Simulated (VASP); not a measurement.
A run of VASP 6.6.1:

The input INCAR:

```
SYSTEM = Cu
PREC     = Accurate       ! precision mode
ENCUT    = 600            ! plane-wave cutoff, eV
EDIFF    = 1E-6           ! SCF threshold, eV
ISMEAR   = 0              ! smearing method
SIGMA    = 0.1            ! smearing width, eV
LREAL    = .False.        ! projectors in reciprocal space
LASPH    = .True.         ! aspherical terms in the spheres
NELM     = 120            ! most SCF steps
ALGO     = Normal         ! electronic algorithm
ISIF     = 2              ! what is computed and relaxed
LWAVE    = .False.        ! write WAVECAR
LCHARG   = .False.        ! write CHGCAR
GGA      = PS             ! functional
IVDW     = 13             ! dispersion correction
NBANDS   = 12             ! bands
GGA_COMPAT= .False.
```

Contents of KPOINTS:

```
regular mesh
0
Gamma
  20 20 20
  0 0 0
```

POSCAR

```
Cu
1.0
    0.0000000000      1.7668828398      1.7668828398
    1.7668828398      0.0000000000      1.7668828398
    1.7668828398      1.7668828398      0.0000000000
Cu
1
Direct
    0.0000000000      0.0000000000      0.0000000000
```

Potentials or basis: VASP PAW PBE potentials, release 64 (Cu).

Run with:

```console
$ cat potpaw_PBE.64/Cu/POTCAR > POTCAR
$ mpirun -np 1 vasp_std > vasp.out
```

Hardware: 1 thread of Intel Xeon 8481C (shared host).

How long does it take, and how much memory?

Wall time 19 s on 1 thread of Intel Xeon 8481C, with other jobs on the host, peak memory 0.16 GiB. Counts: scf iterations 11, k points 256.
